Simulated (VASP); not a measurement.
Here is a VASP 6.6.1 calculation.

The input INCAR:

```
  ALGO = Normal
  DIPOL = 0.5 0.5 0.377
  EDIFF = 1E-6
  ENCUT = 520
  GGA = PE
  IDIPOL = 3
  ISIF = 2
  ISMEAR = 0
  IVDW = 12
  LASPH = T
  LCHARG = T
  LDIPOL = T
  LELF = T
  LREAL = F
  LVACPOTAV = T
  LVHAR = T
  LWAVE = F
  NBANDS = 36
  NELM = 80
  PREC = Accurate
  SIGMA = 0.1
```

Contents of KPOINTS:

```
k-points
0
Gamma
  9 9 1
```

The input POSCAR:

```
Ge
1.0
    4.0226895311      0.0000000000      0.0000000000
   -2.0113447656      3.4837513255      0.0000000000
    0.0000000000      0.0000000000     18.8685220517
Ge
4
Direct
    0.3333333333      0.6666666667      0.2747571332
    0.6666666667      0.3333333333      0.2384924472
    0.0000000000      1.4444444444      0.5150653573
    0.3333333333      1.1111111111      0.4788006714
```

Potentials or basis: VASP PAW PBE potentials, release 64 (Ge_d).

Command:

```console
$ cat potpaw_PBE.64/Ge_d/POTCAR > POTCAR
$ mpirun -np 1 vasp_std > vasp.out
```

Estimate the largest force.

0.141 eV/Å.

Predict the dispersion energy per atom.

-0.201 eV.

Estimate the band gap on the k mesh.

0.47 eV.

Forces on the atoms (eV/Å):
```
Ge  -0.012  0.014  0.139
Ge   0.011  0.007  0.010
Ge  -0.011 -0.007 -0.010
Ge   0.012 -0.014 -0.139
```

Caveat: the cell differs from its parent crystal (layers slid over each other).

Time and hardware: the PBE+D3(BJ) single point behind this (4 atoms in its input) took 9.5 min on one MPI rank of Intel Xeon Platinum 8488C (Sapphire Rapids). The host was shared, so the time is rough.
